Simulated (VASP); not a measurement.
# Al5Ga3As8 (P1) in VASP: relaxation of volume and atoms at fixed shape with PBEsol

Aim: the relaxation of volume and atoms at fixed shape of Al5Ga3As8 with PBEsol.

Everything below comes from runs of VASP 6.6.1. Logs are shortened: lines on timing, memory, paths and dates and some standing lists are left out, and cuts for length are marked.

## 1. The cell of the first run

The typed cell holds 64 atoms: a = 11.337 Å, b = 11.337 Å, c = 11.337 Å, α = 90.00°, β = 90.00°, γ = 90.00°.

## 2. Relaxation of volume and atoms at fixed shape, PBEsol

Contents of INCAR:

```
PREC     = Accurate       # precision mode
ENCUT    = 600            # plane-wave cutoff, eV
EDIFF    = 1E-6           # SCF threshold, eV
ISMEAR   = -1             # smearing method
SIGMA    = 0.05           # smearing width, eV
LREAL    = Auto         
LASPH    = True           # aspherical terms in the spheres
NELM     = 60             # most SCF steps
ALGO     = Normal         # electronic algorithm
ISIF     = 8              # what is computed and relaxed
LWAVE    = False          # write WAVECAR
LCHARG   = False          # write CHGCAR
GGA      = PS             # functional
IBRION   = 2              # ionic algorithm
NSW      = 100            # ionic steps
EDIFFG   = -0.03          # ionic threshold
ISYM     = 0            
LUSENCCL = False
```

Contents of KPOINTS:

```
Automatic mesh
0
Gamma
  1 1 1
  0.25 0.25 0.25
```

Contents of POSCAR:

```
Al5Ga3As8
1.0
   11.3374820000      0.0000000000      0.0000000000
    0.0000000000     11.3374820000      0.0000000000
    0.0000000000      0.0000000000     11.3374820000
Al Ga As
20 12 32
Direct
    0.0005420000      0.9998410000      0.9986840000
    0.0015660000      0.9990000000      0.4984690000
    0.9998740000      0.4993040000      0.5005170000
    0.4990750000      0.0029870000      0.9987440000
    0.4988860000      0.0003290000      0.5003370000
    0.2508160000      0.2533770000      0.9988130000
    0.2481770000      0.2501650000      0.4967580000
    0.2511720000      0.7477890000      0.9974640000
    0.2518300000      0.7491240000      0.5023900000
    0.7511120000      0.2499160000      0.0007660000
    0.7514310000      0.2496480000      0.5008170000
    0.7492250000      0.7495770000      0.9999470000
    0.7531940000      0.7505480000      0.4982080000
    0.2501440000      0.9992410000      0.7495480000
    0.2493400000      0.5015730000      0.2515600000
    0.2515620000      0.5032170000      0.7493080000
    0.7489530000      0.0025210000      0.7515640000
    0.7491000000      0.4994780000      0.2474570000
    0.7518430000      0.5000470000      0.7498880000
    0.4988030000      0.2513450000      0.2496560000
    0.0023550000      0.4981130000      0.0013910000
    0.5017440000      0.4992090000      0.9987780000
    0.5013710000      0.4997870000      0.5005080000
    0.2474880000      0.0005280000      0.2522970000
    0.7497040000      0.9985960000      0.2503640000
    0.0000650000      0.2498440000      0.2522250000
    0.9982190000      0.2496540000      0.7505300000
    0.0004670000      0.7510710000      0.2499220000
    0.0006600000      0.7521800000      0.7519930000
    0.5009760000      0.2492370000      0.7515170000
    0.4958820000      0.7516820000      0.2472910000
    0.5000820000      0.7503530000      0.7475720000
    0.1277270000      0.1274320000      0.1242170000
    0.1272370000      0.1262900000      0.6248180000
    0.1223190000      0.6228900000      0.1247850000
    0.1248210000      0.6255350000      0.6232160000
    0.6242500000      0.1263270000      0.1257050000
    0.6238290000      0.1235900000      0.6241250000
    0.6244050000      0.6236460000      0.1250840000
    0.6244500000      0.6257850000      0.6270840000
    0.3745080000      0.3761500000      0.1253880000
    0.3755380000      0.3756550000      0.6235420000
    0.3733730000      0.8744680000      0.1264740000
    0.3795810000      0.8744570000      0.6252360000
    0.8728980000      0.3751660000      0.1282830000
    0.8745110000      0.3738390000      0.6279760000
    0.8720560000      0.8754910000      0.1261950000
    0.8740450000      0.8738600000      0.6264400000
    0.3771390000      0.1247560000      0.3750260000
    0.3778370000      0.1270960000      0.8757740000
    0.3779910000      0.6245480000      0.3743590000
    0.3734390000      0.6249040000      0.8774870000
    0.8738250000      0.1261920000      0.3736260000
    0.8743580000      0.1246380000      0.8760640000
    0.8772230000      0.6250460000      0.3769760000
    0.8764860000      0.6231150000      0.8733590000
    0.1245160000      0.3726020000      0.3736310000
    0.1262460000      0.3759750000      0.8740310000
    0.1283710000      0.8739430000      0.3780060000
    0.1225500000      0.8765020000      0.8718780000
    0.6231780000      0.3756500000      0.3741060000
    0.6249580000      0.3761920000      0.8747150000
    0.6225020000      0.8740450000      0.3754210000
    0.6255450000      0.8754610000      0.8739120000
```

Potentials or basis: VASP PAW PBE potentials, release 64 (Al, Ga_d, As).

Run with:

```
$ cat potpaw_PBE.64/Al/POTCAR potpaw_PBE.64/Ga_d/POTCAR potpaw_PBE.64/As/POTCAR > POTCAR
$ mpirun -np 1 vasp_std > vasp.out
```

OUTCAR:

```text
PREC = Accurate
   ENCUT = 600
   EDIFF = 1E-6
   ISMEAR = -1
   LREAL = Auto
   LASPH = True
   NELM = 60
   ISIF = 8
   GGA = PS
   IBRION = 2
   NSW = 100
   EDIFFG = -0.03
   ISYM = 0

 ion  position               nearest neighbor table
   1  0.001  1.000  0.999-  60 2.44  54 2.45  33 2.49  47 2.49
   2  0.002  0.999  0.498-  59 2.44  34 2.48  53 2.49  48 2.49
   3  1.000  0.499  0.501-  55 2.43  36 2.45  57 2.48  46 2.48
   4  0.499  0.003  0.999-  50 2.41  37 2.46  64 2.48  43 2.50
   5  0.499  0.000  0.500-  44 2.42  49 2.43  38 2.43  63 2.45
   6  0.251  0.253  0.999-  58 2.43  41 2.44  33 2.45  50 2.46
[... 56 lines left out ...]
  63  0.623  0.874  0.375-   5 2.45  25 2.47  13 2.47  31 2.47
  64  0.626  0.875  0.874-  17 2.44  12 2.46  32 2.47   4 2.48

IMPORTANT INFORMATION: All symmetrisations will be switched off!
NOSYMM: (Re-)initialisation of all symmetry stuff for point group C_1.

----------------------------------------------------------------------------------------

                                     Primitive cell

  volume of cell :    1457.3029

  direct lattice vectors                    reciprocal lattice vectors
    11.337482000  0.000000000  0.000000000     0.088203007  0.000000000  0.000000000
     0.000000000 11.337482000  0.000000000     0.000000000  0.088203007  0.000000000
     0.000000000  0.000000000 11.337482000     0.000000000  0.000000000  0.088203007

  length of vectors
    11.337482000 11.337482000 11.337482000     0.088203007  0.088203007  0.088203007

  position of ions in fractional coordinates (direct lattice)
     0.000542000  0.999841000  0.998684000
     0.001566000  0.999000000  0.498469000
     0.999874000  0.499304000  0.500517000
     0.499075000  0.002987000  0.998744000
     0.498886000  0.000329000  0.500337000
     0.250816000  0.253377000  0.998813000
[... 56 lines left out ...]
     0.622502000  0.874045000  0.375421000
     0.625545000  0.875461000  0.873912000

  ion indices of the primitive-cell ions
   primitive index   ion index
                 1           1
                 2           2
                 3           3
                 4           4
                 5           5
                 6           6
[... 56 lines left out ...]
                63          63
                64          64

----------------------------------------------------------------------------------------

 KPOINTS: Automatic mesh

Automatic generation of k-mesh.
 Grid dimensions read from file:
 generate k-points for:    1    1    1

 Generating k-lattice:

  Cartesian coordinates                     Fractional coordinates (reciprocal lattice)
     0.088203007  0.000000000  0.000000000     1.000000000  0.000000000  0.000000000
     0.000000000  0.088203007  0.000000000     0.000000000  1.000000000  0.000000000
     0.000000000  0.000000000  0.088203007     0.000000000  0.000000000  1.000000000

  Length of vectors
     0.088203007  0.088203007  0.088203007

  Shift w.r.t. Gamma in fractional coordinates (k-lattice)
     0.250000000  0.250000000  0.250000000

 Subroutine IBZKPT returns following result:
 ===========================================

 Found      4 irreducible k-points:

 Following reciprocal coordinates:
            Coordinates               Weight
  0.250000  0.250000  0.250000      2.000000
 -0.250000  0.250000  0.250000      2.000000
 -0.250000 -0.250000  0.250000      2.000000
  0.250000 -0.250000  0.250000      2.000000
   k-points           NKPTS =      4   k-points in BZ     NKDIM =      4   number of bands    NBANDS=    225
   number of dos      NEDOS =    301   number of ions     NIONS =     64
   total plane-waves  NPLWV = 884736
   dimension x,y,z NGX =    96 NGY =   96 NGZ =   96
   dimension x,y,z NGXF=   192 NGYF=  192 NGZF=  192
   ions per type =              20  12  32
   NGX,Y,Z   is equivalent  to a cutoff of  14.08, 14.08, 14.08 a.u.
   NGXF,Y,Z  is equivalent  to a cutoff of  28.15, 28.15, 28.15 a.u.
 SYSTEM =  unknown system
   PREC   = accura    normal or accurate (medium, high low for compatibility)
   ISTART =      0    job   : 0-new  1-cont  2-samecut
   ICHARG =      2    charge: 1-file 2-atom 10-const
   ISPIN  =      1    spin polarized calculation?
   LNONCOLLINEAR =      F non collinear calculations
   LSORBIT =      F    spin-orbit coupling
   LASPH  =      T    aspherical Exc in radial PAW
   ENCUT  =  600.0 eV  44.10 Ry    6.64 a.u.  22.64 22.64 22.64*2*pi/ulx,y,z
   NELM   =     60;   NELMIN=  2; NELMDL= -5     # of ELM steps
   EDIFF  = 0.1E-05   stopping-criterion for ELM
   LREAL  =      T    real-space projection
   EDIFFG = -.3E-01   stopping-criterion for IOM
   NSW    =    100    number of steps for IOM
   IBRION =      2    ionic relax: 0-MD 1-quasi-New 2-CG
   NFREE  =      1    steps in history (QN), initial steepest desc. (CG)
   ISIF   =      8    stress and relaxation
   ISYM   =      0    0-nonsym 1-usesym 2-fastsym
   POTIM  = 0.5000    time-step for ionic-motion
   TEBEG  =    0.0;   TEEND  =   0.0 temperature during run
   PSTRESS=    0.0 pullay stress
   NELECT =     376.0000    total number of electrons
   NUPDOWN=      -1.0000    fix difference up-down
   EMIN   =  10.00;   EMAX   =-10.00  energy-range for DOS
   EFERMI =   0.00;   METHOD = LEGACY
   ISMEAR =    -1;   SIGMA  =   0.05  broadening in eV -4-tet -1-fermi 0-gaus
   EFERMI_NEDOS =   21; number of points for ismear=-14 and -15
   IALGO  =     38    algorithm
   IMIX   =      4    mixing-type and parameters
     AMIX     =   0.40;   BMIX     =  1.00
     AMIX_MAG =   1.60;   BMIX_MAG =  1.00
  volume/ion in A,a.u.               =      22.77       153.66
  Fermi-wavevector in a.u.,A,eV,Ry     =   1.042207  1.969486 14.778598  1.086196
  Thomas-Fermi vector in A             =   2.176862
   LORBIT       =      0    0 simple, 1 ext, 2 COOP (PROOUT), +10 PAW based schemes
   GGA     = PS    functional components
   LHFCALC =     F    Hartree Fock is set to
   AEXX    =    0.0000 exact exchange contribution
   IVDW    =     0    specifies the selected vdW correction
   LEPSILON=     F    determine dielectric tensor
   LRPA    =     F    only Hartree local field effects (RPA)
 conjugate gradient relaxation of ions
 non-spin polarized calculation
  energy-cutoff  :      600.00
  volume of cell :     1457.30
 maximum number of plane-waves:     48632
 NGX is ok and might be reduce to    90

--------------------------------------- Ionic step        1  -------------------------------------------

 number of electron     376.0000009 magnetization

 Free energy of the ion-electron system (eV)
  ---------------------------------------------------
  ext. energy  EPLUGINS =         0.00000000
  ---------------------------------------------------
  free energy    TOTEN  =      -309.84740024 eV

  energy without entropy =     -309.84740010  energy(sigma->0) =     -309.84740017

 E-fermi :   4.4600     XC(G=0):  -9.3891

 val. band max:        3.5860126067   @ k =  -0.2500   0.2500   0.2500
 cond. band min:       5.3197082790   @ k =  -0.2500   0.2500   0.2500
 fundamental gap:      1.7336956723
 Fermi energy:         4.4599575745

 k-point     1 :       0.2500    0.2500    0.2500
  band No.  band energies     occupation
      1     -10.8279      2.00000
      2     -10.8226      2.00000
      3     -10.8217      2.00000
      4     -10.8207      2.00000
      5     -10.8184      2.00000
      6     -10.8173      2.00000
[... 801 lines left out ...]
    199       6.2486      0.00000
    200       6.2962      0.00000
 [bands above 200 left out]

------------------------ aborting loop because EDIFF is reached ----------------------------------------

  FORCE on cell =-STRESS in cart. coord.  units (eV):
  Direction    XX          YY          ZZ          XY          YZ          ZX
  --------------------------------------------------------------------------------------
  -------------------------------------------------------------------------------------
  Total        2.8571365      3.1795205      2.9277751     -1.1372901      0.3509309      0.7967650
  in kB        3.1411721      3.4956052      3.2188331     -1.2503512      0.3858179      0.8759735
  external PRESSURE =       3.2852035 kB  Pullay stress =       0.0000000 kB
[... 275 lines left out ...]
  FREE ENERGIE OF THE ION-ELECTRON SYSTEM (eV)
  ---------------------------------------------------
  free  energy   TOTEN  =      -310.1237499991 eV

  energy  without entropy=     -310.1237498541  energy(sigma->0) =     -310.12374993

[... ionic steps 4 to 8 ...]

--------------------------------------- Ionic step        9  -------------------------------------------

 number of electron     376.0000020 magnetization

------------------------ aborting loop because EDIFF is reached ----------------------------------------
[... 191 lines left out ...]
--------------------------------------- Ionic step       11  -------------------------------------------

 number of electron     376.0000018 magnetization

 Free energy of the ion-electron system (eV)
  ---------------------------------------------------
  ext. energy  EPLUGINS =         0.00000000
  ---------------------------------------------------
  free energy    TOTEN  =      -310.15496433 eV

  energy without entropy =     -310.15496419  energy(sigma->0) =     -310.15496426

 E-fermi :   4.4213     XC(G=0):  -9.3741

 val. band max:        3.5325809014   @ k =   0.2500  -0.2500   0.2500
 cond. band min:       5.2911035682   @ k =  -0.2500  -0.2500   0.2500
 fundamental gap:      1.7585226669
 Fermi energy:         4.4213271505

 k-point     1 :       0.2500    0.2500    0.2500
  band No.  band energies     occupation
      1     -10.8437      2.00000
      2     -10.8417      2.00000
      3     -10.8393      2.00000
      4     -10.8348      2.00000
      5     -10.8335      2.00000
      6     -10.8322      2.00000
[... 801 lines left out ...]
    199       6.2130      0.00000
    200       6.2454      0.00000
 [bands above 200 left out]

------------------------ aborting loop because EDIFF is reached ----------------------------------------

  FORCE on cell =-STRESS in cart. coord.  units (eV):
  Direction    XX          YY          ZZ          XY          YZ          ZX
  --------------------------------------------------------------------------------------
  -------------------------------------------------------------------------------------
  Total        0.0089350      0.1462918      0.0566122      0.0120062     -0.0142438     -0.0069906
  in kB        0.0097871      0.1602446      0.0620117      0.0131513     -0.0156023     -0.0076574
  external PRESSURE =       0.0773478 kB  Pullay stress =       0.0000000 kB
[... 79 lines left out ...]
  FREE ENERGIE OF THE ION-ELECTRON SYSTEM (eV)
  ---------------------------------------------------
  free  energy   TOTEN  =      -310.1549643312 eV

  energy  without entropy=     -310.1549641943  energy(sigma->0) =     -310.15496426

 reached required accuracy - stopping structural energy minimisation
```

It took 23 min on 1 × NVIDIA H100 80GB with 1 thread of AMD EPYC 7R13 (Zen 3), shared host; peak memory 2.8 GiB.

Results:

```yaml
Free_energy: -310.1550 eV
Relaxed_volume: 22.85 Å³/atom
Relaxed_cell: a = 11.351 Å, b = 11.351 Å, c = 11.351 Å, α = 90.00°, β = 90.00°, γ = 90.00°
Space_group_after_relaxing_to_0.1_Å: P1 (No. 1)
Energy_gained_by_relaxing: 4.8 meV/atom
Ionic_steps: 11
Pressure_after_relaxing: 0.0 GPa
Largest_force_after_relaxing: 0.021 eV/Å
Band_gap_on_the_k_mesh: 1.76 eV
```

Forces on the atoms (eV/Å):
```
Al   0.001  0.010 -0.008
Al  -0.004  0.005  0.002
Al   0.007  0.009  0.003
Al   0.004 -0.002  0.003
Al  -0.007  0.003  0.007
Al  -0.011 -0.005  0.008
Al   0.002 -0.001 -0.004
Al   0.002  0.001  0.005
Al  -0.004  0.002  0.004
Al   0.005  0.003 -0.003
Al  -0.009  0.003  0.002
Al  -0.002 -0.003 -0.008
Al  -0.011 -0.001  0.010
Al   0.002 -0.006 -0.004
Al   0.005 -0.009 -0.003
Al  -0.010 -0.009  0.007
Al   0.004 -0.003 -0.005
Al   0.008 -0.013 -0.011
Al   0.002  0.005  0.000
Al   0.005 -0.008  0.005
Ga  -0.007  0.007 -0.004
Ga  -0.003 -0.003  0.005
Ga  -0.014  0.010 -0.006
Ga   0.017  0.004 -0.008
Ga   0.003  0.008  0.000
Ga   0.009  0.011 -0.013
Ga   0.002  0.011  0.000
Ga   0.007 -0.006 -0.001
Ga   0.005 -0.009 -0.006
Ga  -0.002 -0.003  0.000
Ga   0.014 -0.002  0.016
Ga  -0.006  0.001 -0.012
As  -0.003  0.009  0.011
As  -0.002 -0.004  0.006
As   0.014 -0.012  0.002
As   0.004  0.005 -0.006
As   0.006  0.009 -0.004
As  -0.001 -0.005 -0.003
As  -0.003 -0.014  0.005
As  -0.010  0.003  0.004
As   0.010 -0.004  0.000
As  -0.002 -0.004 -0.001
As   0.019 -0.001  0.004
As  -0.004 -0.001 -0.010
As  -0.002  0.001 -0.011
As  -0.001  0.009 -0.003
As   0.001 -0.001 -0.006
As   0.001  0.004  0.003
As   0.004  0.001  0.003
As   0.002 -0.013 -0.001
As  -0.015 -0.002  0.004
As   0.003  0.006  0.003
As  -0.005  0.017  0.006
As  -0.015  0.008 -0.006
As  -0.005 -0.007 -0.002
As  -0.015 -0.007 -0.005
As   0.008  0.006 -0.001
As  -0.002  0.002  0.010
As   0.002 -0.008  0.007
As   0.009 -0.012 -0.003
As  -0.004 -0.005  0.004
As   0.001 -0.001  0.015
As  -0.004  0.014  0.011
As  -0.003  0.000 -0.015
```

Step by step:
```csv
step,energy change (eV),largest force (eV/Å),pressure (GPa),volume (Å³)
1,0.0000,0.7070,0.33,1457.30
2,-0.2702,0.1496,-0.21,1467.17
3,-0.2763,0.1251,-0.29,1468.92
4,-0.2924,0.1049,0.12,1460.36
5,-0.2924,0.1048,0.13,1460.30
6,-0.2990,0.0695,0.04,1461.90
7,-0.3011,0.0637,-0.02,1463.24
8,-0.3043,0.0438,-0.01,1463.04
9,-0.3058,0.0437,0.00,1462.82
10,-0.3059,0.0476,0.00,1462.78
11,-0.3076,0.0215,0.01,1462.67
```

Caveat: the PAW data sets were made with another functional, which shifts forces and pressure a little; a shifted mesh leaves out Γ, where band edges can lie.
